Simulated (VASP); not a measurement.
# MnO (Fm-3m) in VASP: a series of runs

Runs on MnO. Level: PBE. Tasks: single point.

Program: VASP 6.6.1. These are calculated values, not measurements. Logs are shortened: lines on timing, memory, paths and dates and some standing lists are left out, and cuts for length are marked.

## (1) The cell of the first run

It takes space group Fm-3m (No. 225, cubic). Conventional cell: a = 4.448 Å, b = 4.448 Å, c = 4.448 Å, α = 90.00°, β = 90.00°, γ = 90.00°. Within 2.9 Å of Mn (site symmetry m-3m) lie 6 O at 2.22 Å. Within 2.9 Å of O (site symmetry m-3m) lie 6 Mn at 2.22 Å.

## (2) Single point, PBE

INCAR reads:

```
ALGO = Normal
EDIFF = 1E-6
ENCUT = 600
GGA = PE
GGA_COMPAT = False
ISIF = 2
ISMEAR = 0
LASPH = True
LCHARG = False
LREAL = False
LWAVE = False
NBANDS = 16
NELM = 120
PREC = Accurate
SIGMA = 0.02
```

KPOINTS reads:

```
k-points
0
Gamma
  16 16 16
```

POSCAR reads:

```
MnO
1.0
    0.0000000000      2.2239077028      2.2239077028
    2.2239077028      0.0000000000      2.2239077028
    2.2239077028      2.2239077028      0.0000000000
Mn O
1 1
Direct
    0.0000000000      0.0000000000      0.0000000000
    0.5000000000      0.5000000000      0.5000000000
```

Potentials or basis: VASP PAW PBE potentials, release 64 (Mn_pv, O).

Run with:

```
$ cat potpaw_PBE.64/Mn_pv/POTCAR potpaw_PBE.64/O/POTCAR > POTCAR
$ mpirun -np 1 vasp_std > vasp.out
```

OUTCAR:

```text
EDIFF = 1E-6
   ENCUT = 600
   GGA = PE
   ISIF = 2
   ISMEAR = 0
   LASPH = True
   LREAL = False
   NELM = 120
   PREC = Accurate

 ion  position               nearest neighbor table
   1  0.000  0.000  0.000-   2 2.22   2 2.22   2 2.22   2 2.22   2 2.22   2 2.22
   2  0.500  0.500  0.500-   1 2.22   1 2.22   1 2.22   1 2.22   1 2.22   1 2.22

  LATTYP: Found a face centered cubic cell.
 ALAT       =     4.4478154056

  Lattice vectors:

 A1 = (   0.0000000000,   2.2239077028,   2.2239077028)
 A2 = (   2.2239077028,   0.0000000000,   2.2239077028)
 A3 = (   2.2239077028,   2.2239077028,   0.0000000000)

Analysis of symmetry for initial positions (statically):
=====================================================================
 Subroutine PRICEL returns:
 Original cell was already a primitive cell.

 Routine SETGRP: Setting up the symmetry group for a
 face centered cubic supercell.

 Subroutine GETGRP returns: Found 48 space group operations
 (whereof 48 operations were pure point group operations)
 out of a pool of 48 trial point group operations.

The static configuration has the point symmetry O_h .

Analysis of symmetry for dynamics (positions and initial velocities):
=====================================================================
 Subroutine PRICEL returns:
 Original cell was already a primitive cell.

 Routine SETGRP: Setting up the symmetry group for a
 face centered cubic supercell.

 Subroutine GETGRP returns: Found 48 space group operations
 (whereof 48 operations were pure point group operations)
 out of a pool of 48 trial point group operations.

The dynamic configuration has the point symmetry O_h .

 Subroutine INISYM returns: Found 48 space group operations
 (whereof 48 operations are pure point group operations),
 and found     1 'primitive' translations

----------------------------------------------------------------------------------------

                                     Primitive cell

  volume of cell :      21.9979

  direct lattice vectors                    reciprocal lattice vectors
     0.000000000  2.223907703  2.223907703    -0.224829474  0.224829474  0.224829474
     2.223907703  0.000000000  2.223907703     0.224829474 -0.224829474  0.224829474
     2.223907703  2.223907703  0.000000000     0.224829474  0.224829474 -0.224829474

  length of vectors
     3.145080435  3.145080435  3.145080435     0.389416073  0.389416073  0.389416073

  position of ions in fractional coordinates (direct lattice)
     0.000000000  0.000000000  0.000000000
     0.500000000  0.500000000  0.500000000

  ion indices of the primitive-cell ions
   primitive index   ion index
                 1           1
                 2           2

----------------------------------------------------------------------------------------

 KPOINTS: k-points

Automatic generation of k-mesh.
 Grid dimensions read from file:
 generate k-points for:   16   16   16

 Generating k-lattice:

  Cartesian coordinates                     Fractional coordinates (reciprocal lattice)
    -0.014051842  0.014051842  0.014051842     0.062500000  0.000000000  0.000000000
     0.014051842 -0.014051842  0.014051842     0.000000000  0.062500000  0.000000000
     0.014051842  0.014051842 -0.014051842     0.000000000  0.000000000  0.062500000

  Length of vectors
     0.024338505  0.024338505  0.024338505

  Shift w.r.t. Gamma in fractional coordinates (k-lattice)
     0.000000000  0.000000000  0.000000000

 Subroutine IBZKPT returns following result:
 ===========================================

 Found    145 irreducible k-points:

 Following reciprocal coordinates:
            Coordinates               Weight
  0.000000  0.000000  0.000000      1.000000
  0.062500  0.000000  0.000000      8.000000
  0.125000  0.000000  0.000000      8.000000
  0.187500  0.000000  0.000000      8.000000
  0.250000  0.000000  0.000000      8.000000
  0.312500  0.000000  0.000000      8.000000
[... 16 lines left out ...]
 -0.125000  0.062500  0.000000     24.000000
 -0.062500  0.062500  0.000000     12.000000
 [... further k-points ...]
   k-points           NKPTS =    145   k-points in BZ     NKDIM =    145   number of bands    NBANDS=     16
   number of dos      NEDOS =    301   number of ions     NIONS =      2
   total plane-waves  NPLWV =  21952
   dimension x,y,z NGX =    28 NGY =   28 NGZ =   28
   dimension x,y,z NGXF=    56 NGYF=   56 NGZF=   56
   ions per type =               1   1
   NGX,Y,Z   is equivalent  to a cutoff of  14.80, 14.80, 14.80 a.u.
   NGXF,Y,Z  is equivalent  to a cutoff of  29.60, 29.60, 29.60 a.u.
 SYSTEM =  unknown system
   PREC   = accura    normal or accurate (medium, high low for compatibility)
   ISTART =      0    job   : 0-new  1-cont  2-samecut
   ICHARG =      2    charge: 1-file 2-atom 10-const
   ISPIN  =      1    spin polarized calculation?
   LNONCOLLINEAR =      F non collinear calculations
   LSORBIT =      F    spin-orbit coupling
   LASPH  =      T    aspherical Exc in radial PAW
   ENCUT  =  600.0 eV  44.10 Ry    6.64 a.u.   6.28  6.28  6.28*2*pi/ulx,y,z
   NELM   =    120;   NELMIN=  2; NELMDL= -5     # of ELM steps
   EDIFF  = 0.1E-05   stopping-criterion for ELM
   LREAL  =      F    real-space projection
   EDIFFG = 0.1E-04   stopping-criterion for IOM
   NSW    =      0    number of steps for IOM
   IBRION =     -1    ionic relax: 0-MD 1-quasi-New 2-CG
   NFREE  =      0    steps in history (QN), initial steepest desc. (CG)
   ISIF   =      2    stress and relaxation
   ISYM   =      2    0-nonsym 1-usesym 2-fastsym
   POTIM  = 0.5000    time-step for ionic-motion
   TEBEG  =    0.0;   TEEND  =   0.0 temperature during run
   PSTRESS=    0.0 pullay stress
   NELECT =      19.0000    total number of electrons
   NUPDOWN=      -1.0000    fix difference up-down
   EMIN   =  10.00;   EMAX   =-10.00  energy-range for DOS
   EFERMI =   0.00;   METHOD = LEGACY
   ISMEAR =     0;   SIGMA  =   0.02  broadening in eV -4-tet -1-fermi 0-gaus
   EFERMI_NEDOS =   21; number of points for ismear=-14 and -15
   IALGO  =     38    algorithm
   IMIX   =      4    mixing-type and parameters
     AMIX     =   0.40;   BMIX     =  1.00
     AMIX_MAG =   1.60;   BMIX_MAG =  1.00
  volume/ion in A,a.u.               =      11.00        74.22
  Fermi-wavevector in a.u.,A,eV,Ry     =   1.559071  2.946217 33.071721  2.430703
  Thomas-Fermi vector in A             =   2.662483
   LORBIT       =      0    0 simple, 1 ext, 2 COOP (PROOUT), +10 PAW based schemes
   GGA     = PE    functional components
   LHFCALC =     F    Hartree Fock is set to
   AEXX    =    0.0000 exact exchange contribution
   IVDW    =     0    specifies the selected vdW correction
   LEPSILON=     F    determine dielectric tensor
   LRPA    =     F    only Hartree local field effects (RPA)
 non-spin polarized calculation
 Gauss-broadening in eV      SIGMA  =   0.02
  energy-cutoff  :      600.00
  volume of cell :       22.00
 maximum number of plane-waves:       754
 NGX is ok and might be reduce to    28

 number of electron      18.9999995 magnetization

 Free energy of the ion-electron system (eV)
  ---------------------------------------------------
  ext. energy  EPLUGINS =         0.00000000
  ---------------------------------------------------
  free energy    TOTEN  =       -14.22990737 eV

  energy without entropy =      -14.22837365  energy(sigma->0) =      -14.22914051

 E-fermi :   6.9866     XC(G=0): -12.0035

 val. band max:        6.9860152786   @ k =   0.5000   0.0625   0.0000
 cond. band min:       6.9900110929   @ k =   0.3125   0.2500   0.0000
 fundamental gap:      0.0039958143
 Fermi energy:         6.9866442837

 k-point     1 :       0.0000    0.0000    0.0000
  band No.  band energies     occupation
      1     -41.1144      2.00000
      2     -41.1144      2.00000
      3     -41.1144      2.00000
      4     -13.1554      2.00000
      5       3.2712      2.00000
      6       3.2712      2.00000
[... 8 lines left out ...]
     15      24.3598      0.00000
     16      24.3598      0.00000

 k-point     2 :       0.0625    0.0000    0.0000
  band No.  band energies     occupation
      1     -41.1171      2.00000
      2     -41.1148      2.00000
      3     -41.1148      2.00000
      4     -13.1243      2.00000
      5       3.0072      2.00000
      6       3.1660      2.00000
[... 8 lines left out ...]
     15      24.2415      0.00000
     16      24.2415      0.00000

 k-point     3 :       0.1250    0.0000    0.0000
  band No.  band energies     occupation
      1     -41.1245      2.00000
      2     -41.1157      2.00000
      3     -41.1157      2.00000
      4     -13.0347      2.00000
      5       2.3849      2.00000
      6       2.9029      2.00000
[... 8 lines left out ...]
     15      23.8062      0.00000
     16      23.8062      0.00000

 k-point     4 :       0.1875    0.0000    0.0000
  band No.  band energies     occupation
      1     -41.1357      2.00000
      2     -41.1171      2.00000
      3     -41.1171      2.00000
      4     -12.8970      2.00000
      5       1.6405      2.00000
      6       2.5750      2.00000
[... 8 lines left out ...]
     15      23.0289      0.00000
     16      23.0289      0.00000
[... 324 lines left out ...]
 k-point    22 :      -0.1875    0.0625    0.0000
  band No.  band energies     occupation
      1     -41.1404      2.00000
      2     -41.1202      2.00000
      3     -41.1168      2.00000
      4     -12.8230      2.00000
      5       1.3135      2.00000
      6       2.3593      2.00000
[... 8 lines left out ...]
     15      21.7597      0.00000
     16      23.1283      0.00000

 k-point    23 :      -0.1250    0.0625    0.0000
  band No.  band energies     occupation
      1     -41.1289      2.00000
      2     -41.1183      2.00000
      3     -41.1156      2.00000
      4     -12.9694      2.00000
      5       1.9965      2.00000
      6       2.6751      2.00000
[... 8 lines left out ...]
     15      22.5297      0.00000
     16      24.1633      0.00000

 k-point    24 :      -0.0625    0.0625    0.0000
  band No.  band energies     occupation
      1     -41.1207      2.00000
      2     -41.1163      2.00000
      3     -41.1148      2.00000
      4     -13.0741      2.00000
      5       2.6126      2.00000
      6       2.9688      2.00000
[... 8 lines left out ...]
     15      23.3766      0.00000
     16      24.4608      0.00000

 [... further k-points ...]

------------------------ aborting loop because EDIFF is reached ----------------------------------------

  FORCE on cell =-STRESS in cart. coord.  units (eV):
  Direction    XX          YY          ZZ          XY          YZ          ZX
  --------------------------------------------------------------------------------------
  -------------------------------------------------------------------------------------
  Total       -4.7057972     -4.7057972     -4.7057972     -0.0000000      0.0000000      0.0000000
  in kB     -342.7389912   -342.7389912   -342.7389912     -0.0000000      0.0000000      0.0000000
  external PRESSURE =    -342.7389912 kB  Pullay stress =       0.0000000 kB

 VOLUME and BASIS-vectors are now :
 -----------------------------------------------------------------------------
  energy-cutoff  :      600.00
  volume of cell :       22.00
      direct lattice vectors                 reciprocal lattice vectors
     0.000000000  2.223907703  2.223907703    -0.224829474  0.224829474  0.224829474
     2.223907703  0.000000000  2.223907703     0.224829474 -0.224829474  0.224829474
     2.223907703  2.223907703  0.000000000     0.224829474  0.224829474 -0.224829474

 POSITION                                       TOTAL-FORCE (eV/Angst)
 -----------------------------------------------------------------------------------
      0.00000      0.00000      0.00000         0.000000      0.000000      0.000000
      2.22391      2.22391      2.22391        -0.000000     -0.000000     -0.000000
 -----------------------------------------------------------------------------------
    total drift:                                0.000000      0.000000      0.000000

  FREE ENERGIE OF THE ION-ELECTRON SYSTEM (eV)
  ---------------------------------------------------
  free  energy   TOTEN  =       -14.2299073742 eV

  energy  without entropy=      -14.2283736525  energy(sigma->0) =      -14.22914051
```

Run time: 2.1 min. Hardware: 1 thread of Intel Xeon (Emerald Rapids), shared host; peak memory 0.2 GiB.

Results:

```yaml
Free_energy: -14.2299 eV
Pressure: -34.3 GPa
Band_gap_on_the_k_mesh: zero (an odd number of electrons rules out a gap without spin polarisation)
```

Levels at points of the mesh, in eV from the Fermi level:
```
           k point  band 8  band 9  band 10  band 11  band 12  band 13
(0.00, 0.00, 0.00)   -1.13   -1.13    -1.13    -0.58    -0.58     0.39
(0.50, 0.00, 0.00)   -0.15   -0.15     0.01     1.72     1.72     4.40
(0.50, 0.50, 0.00)   -2.30   -0.11     0.15     0.18     0.18     6.30
```

Caveat: the cell stands under tension; an odd number of electrons without spin polarisation forces a metal; a magnetic or distorted state may lie lower; the run has no spin polarisation; semilocal functionals often make such compounds metallic where correlation or magnetic order opens a gap, which also shifts bond lengths. Spin polarisation is off, so any magnetic state and its effect on volume and gap are missing.

## (3) Single point, PBE, collinear spin, ferromagnetic start

INCAR reads:

```
ALGO = Normal
EDIFF = 1E-6
ENCUT = 600
GGA = PE
GGA_COMPAT = False
ISIF = 2
ISMEAR = 0
ISPIN = 2
LASPH = True
LCHARG = False
LMAXMIX = 4
LORBIT = 11
LREAL = False
LWAVE = False
MAGMOM = 4 0
NBANDS = 20
NELM = 200
PREC = Accurate
SIGMA = 0.02
```

KPOINTS is that of step 2.

POSCAR is that of step 2.

Potentials or basis: VASP PAW PBE potentials, release 64 (Mn_pv, O).

Run with:

```
$ cat potpaw_PBE.64/Mn_pv/POTCAR potpaw_PBE.64/O/POTCAR > POTCAR
$ mpirun -np 1 vasp_std > vasp.out
```

Wall time 3.8 min (1 thread of Intel Xeon (Emerald Rapids), shared host); peak memory 0.26 GiB.

It converged, with:

| Property | Result |
| --- | --- |
| Free energy | -16.4043 eV |
| Pressure | -0.5 GPa |
| Net moment | 4.76 μB per cell |
| Site moments | Mn +4.33; O +0.20 μB |
| Valence electrons inside the program's atomic spheres | Mn 11.35; O 4.97 |

Levels at points of the mesh, in eV from the Fermi level:
Spin up:
```csv
k point,band 10,band 11,band 12,band 13,band 14,band 15
"(0.00, 0.00, 0.00)",-3.22,-2.69,-2.69,-0.53,13.97,16.32
"(0.50, 0.00, 0.00)",-1.89,0.19,0.19,3.48,7.72,11.87
"(0.50, 0.50, 0.00)",-2.06,-2.06,-1.93,5.01,7.81,10.40
```
Spin down:
```csv
k point,band 5,band 6,band 7,band 8,band 9,band 10
"(0.00, 0.00, 0.00)",-3.36,-3.36,-3.36,0.74,0.74,0.74
"(0.50, 0.00, 0.00)",-7.36,-4.85,-4.85,1.92,1.96,1.96
"(0.50, 0.50, 0.00)",-6.42,-4.34,-4.34,-0.83,1.95,2.14
```

Caveat: a cell with one magnetic atom can't hold antiferromagnetic order, which such compounds often take; semilocal functionals often make such compounds metallic where correlation or magnetic order opens a gap, which also shifts bond lengths. With open d or f shells a metallic result of PBE can be an artefact of self-interaction; +U or a hybrid may open a gap.

The gap in the log of VASP goes by the Fermi energy; the results here count the filled bands.